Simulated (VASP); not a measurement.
The system is Hg.

```
CELL_PARAMETERS angstrom
3.18625 0.00000 0.00000
-1.59312 2.75937 0.00000
0.00000 0.00000 5.16172
ATOMIC_POSITIONS crystal
Hg 0.33333 0.66667 0.25000
Hg 0.66667 0.33333 0.75000
```

```yaml
Program: VASP 6.6.1
Task: relaxation of cell and atoms
Functional: LDA
Potentials_or_basis: VASP PAW LDA potentials, release 64 (Hg_sv_GW)
Cutoff: 550 eV
k_mesh: 15 × 15 × 8
Occupations: fermi-dirac, width 0.05 eV
Spin: no spin polarisation
```

At the start: pressure -1.4 GPa; volume 22.69 Å³/atom.

Task: Where does the relaxation end?

Result: Over 7 steps the energy falls by 3.0 meV/atom and the volume is 22.07 Å³/atom (-2.7 %); space group P6_3/mmc (No. 194, to 0.1 Å) before and after.

The path:
```csv
step,energy change (eV),largest force (eV/Å),pressure (GPa),volume (Å³)
1,0.0000,0.0000,-1.38,45.38
2,-0.0058,0.0000,0.01,44.11
3,-0.0058,0.0000,0.00,44.11
4,-0.0059,0.0000,0.01,44.11
5,-0.0061,0.0000,0.01,44.13
6,-0.0059,0.0000,0.03,44.15
7,-0.0061,0.0000,0.02,44.13
```

Final structure:
```xyz
2
Lattice="3.1707 0.0000 0.0000 -1.5853 2.7459 0.0000 0.0000 0.0000 5.0693" Properties=species:S:1:pos:R:3 pbc="T T T"
Hg    0.0000    1.8306    1.2673
Hg    1.5853    0.9153    3.8020
```

The LDA cell relaxation behind this (2 atoms in its input) took 6.1 min of wall time on one MPI rank of Intel Xeon Platinum 8488C (Sapphire Rapids). Launch command: `mpirun -np 1 vasp_std > vasp.out`. The host was shared with other jobs, which can slow a run.
